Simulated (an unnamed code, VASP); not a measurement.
# Ti3Al: VASP beside the unnamed code

INCAR

```
SYSTEM = Ti3Al
ALGO = Fast
EDIFF = 1E-6
ENCUT = 520
GGA = PS
ISIF = 2
ISMEAR = 0
LASPH = .TRUE.
LCHARG = .FALSE.
LREAL = .FALSE.
LWAVE = .FALSE.
NBANDS = 28
NELM = 80
PREC = Accurate
SIGMA = 0.15
```

KPOINTS

```
k-points
0
G
  15 15 6
  0 0 0
```

The input POSCAR:

```
Ti3Al
1.0
    2.8457574275      0.0000000000      0.0000000000
   -1.4228787137      2.4644982252      0.0000000000
    0.0000000000      0.0000000000      9.4604359920
Ti Al
3 1
Direct
    0.6666666667      0.3333333333      0.0000000000
    0.3333333333      0.6666666667      0.7347588385
    0.3333333333      0.6666666667      0.2652411615
    0.6666666667      0.3333333333      0.5000000000
```

Input for the unnamed code:

```yaml
crystal:
  lattice:
    - [2.8457574275, 0.0, 0.0]
    - [-1.4228787137, 2.4644982252, 0.0]
    - [0.0, 0.0, 9.460435992]
  atoms:
    - { symbol: Ti, position: [0.6666666667, 0.3333333333, 0.0] }
    - { symbol: Ti, position: [0.3333333333, 0.6666666667, 0.7347588385] }
    - { symbol: Ti, position: [0.3333333333, 0.6666666667, 0.2652411615] }
    - { symbol: Al, position: [0.6666666667, 0.3333333333, 0.5] }
basis:
  ecutwfc: 520.0
kpoints:
  mp_grid: { grid: [15, 15, 6] }
hamiltonian:
  xc: pbesol
  pseudopotentials: { kind: paw, paw: { folder: soft_1 } }
scf:
  occupations: { method: gaussian, width: 0.15 }
output:
  forces: true
  stress: true
  eigenvalues: true
```

Alike in both runs: task single point; functional PBEsol; k mesh 15 × 15 × 6; occupations gaussian, width 0.15 eV; no spin polarisation.

|  | VASP | unnamed code |
| --- | --- | --- |
| version | VASP 6.6.1 | unnamed code |
| potentials or method | VASP PAW PBE potentials, release 64 (Ti_sv, Al) | scalar-relativistic, plane waves, PAW |
| plane-wave cutoff (eV) | 520 | 520 |
| valence electrons in the cell | 39 | 39 |

|  | VASP | unnamed code | unnamed code less VASP |
| --- | --- | --- | --- |
| gap on the k mesh at the Fermi level (eV) | none | none | - |
| pressure (GPa) | -0.2 | 0.0 | +0.21 |
| traceless stress, the component that is largest in VASP (GPa) | -1.78 | -1.88 | -0.099 |
| rms of the force components (eV/Å) | 0.371 | 0.367 | -0.0036 |

VASP's potentials were made for PBE, not for PBEsol, and the unnamed code warns of the same on its side. Atom by atom the forces differ by 0.004 eV/Å (rms over components). A gap of «none» marks a metal or a gap that the smearing closes. With one functional, cell and mesh, what is left measures potentials, basis and numerics.

How long it took:

- unnamed code: 19 s of wall time on 2 threads of an Arm Neoverse N1, started by `dft run input.yaml --threads 2 --pin off --max-ram 4096MiB --backend cpu --events-out ev --progress --plain --runs-dir out`.

Each run was timed once on a host shared with other jobs, which can slow it. A run may also have computed things that aren't shown. The unnamed code was a development build.
